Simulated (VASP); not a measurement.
Ba4Zr3O10, 17 atoms in the cell. The cell holds a slab with vacuum, 17 atoms: a = 4.203 Å, b = 4.203 Å, c = 26.609 Å, α = 90.00°, β = 90.00°, γ = 90.00°. 

| Quantity | Value |
| --- | --- |
| Program | VASP 6.6.1 |
| Task | single point |
| Functional | PBE |
| Dispersion | D3(BJ) |
| Potentials or basis | VASP PAW PBE potentials, release 64 (Ba_sv, O, Zr_sv) |
| Cutoff | 520 eV |
| k mesh | 4 × 4 × 1 |
| Occupations | gaussian, width 0.03 eV |
| Spin | no spin polarisation |
| Dipole correction | yes |
| Further INCAR settings | ALGO = Normal; EDIFF = 1e-06; NBANDS = 82; NELMDL = -8 |

Potentials or basis: VASP PAW PBE potentials, release 64 (Ba_sv, O, Zr_sv).

The run is started by

```bash
$ cat potpaw_PBE.64/Ba_sv/POTCAR potpaw_PBE.64/O/POTCAR potpaw_PBE.64/Zr_sv/POTCAR > POTCAR
$ mpirun -np 1 vasp_std > vasp.out
```

Hardware: 1 thread of Oxide Virtual Turin-like Processor, with other jobs on the host.

Task: Estimate the wall time of this run.

Result: Run time: 6.1 min on 1 thread of Oxide Virtual Turin-like Processor (shared host), peak memory 0.57 GiB. Counts: scf iterations 27, k points 6.
